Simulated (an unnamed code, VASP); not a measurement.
## Ga2SeS2: VASP beside the unnamed code

Contents of INCAR:

```
SYSTEM = Ga2SeS2
ALGO = Normal
EDIFF = 1E-6
ENCUT = 500
GGA = RP
GGA_COMPAT = .False.
ISIF = 2
ISMEAR = 0
LASPH = .True.
LCHARG = .True.
LELF = .True.
LREAL = .False.
LVHAR = .True.
LWAVE = .False.
NBANDS = 30
NELM = 120
PREC = Accurate
SIGMA = 0.1
```

Contents of KPOINTS:

```
k-points
0
Gamma
  8 8 8
  0 0 0
```

File POSCAR:

```
Ga2SeS2
1.0
    4.9989347996      0.0000000000      0.0000000000
    0.0000000000      4.9989347996      0.0000000000
    0.0000000000      0.0000000000      5.4736212097
Ga Se S
2 1 2
Direct
    0.0000000000      0.0000000000      0.7467029844
    0.0000000000      0.0000000000      0.2532970156
    0.5000000000      0.5000000000      0.5000000000
    0.0000000000      0.5000000000      0.5000000000
    0.5000000000      0.0000000000      0.5000000000
```

Input for the unnamed code:

```yaml
crystal:
  lattice:
    - [4.9989347996, 0.0, 0.0]
    - [0.0, 4.9989347996, 0.0]
    - [0.0, 0.0, 5.4736212097]
  atoms:
    - { symbol: Ga, position: [0.0, 0.0, 0.7467029844] }
    - { symbol: Ga, position: [0.0, 0.0, 0.2532970156] }
    - { symbol: Se, position: [0.5, 0.5, 0.5] }
    - { symbol: S, position: [0.0, 0.5, 0.5] }
    - { symbol: S, position: [0.5, 0.0, 0.5] }
kpoints:
  mp_grid: { grid: [8, 8, 8] }
hamiltonian:
  xc: rpbe
scf:
  occupations: { method: gaussian, width: 0.1 }
output:
  forces: true
  eigenvalues: true
  stress: true
```

Alike in both runs: task single point; functional RPBE; k mesh 8 × 8 × 8; occupations gaussian, width 0.1 eV; no spin polarisation.

|  | VASP | unnamed code |
| --- | --- | --- |
| version | VASP 6.6.1 | unnamed code |
| potentials or method | VASP PAW PBE potentials, release 64 (Ga_d, Se, S) | scalar-relativistic, plane waves, PAW |
| plane-wave cutoff (eV) | 500 | 420 |
| valence electrons in the cell | 44 | 54 |

```csv
,VASP,unnamed code,unnamed code less VASP
gap on the k mesh at the Fermi level (eV),none,none,-
pressure (GPa),1.3,1.3,+0.03
"traceless stress, the component that is largest in VASP (GPa)",-0.28,-0.34,-0.057
rms of the force components (eV/Å),0.027,0.024,-0.0028
```

VASP's potentials were made for PBE, not for RPBE. Atom by atom the forces differ by 0.003 eV/Å (rms over components). A gap of «none» marks a metal or a gap that the smearing closes. VASP's potentials hold 44 valence electrons a cell and the unnamed code's 54, so a difference there can come from the potentials and not from the codes.

How long it took:

|  | VASP | unnamed code |
| --- | --- | --- |
| wall time | not given | 35 s |
| run on | 1 core | 1 thread |
| processor | Intel Xeon 8259CL | Intel Xeon at 2.5 GHz (Skylake/Cascade Lake) |
| launch command | `mpirun -np 1 vasp_std > vasp.out` | `dft run input.yaml --threads 1 --pin off --max-ram 2560MiB --backend cpu --events-out ev --progress --plain --runs-dir out` |

Each time is that of a single run on a shared host, so it is rough. A time includes anything else that the run computed. The unnamed code was a development build.
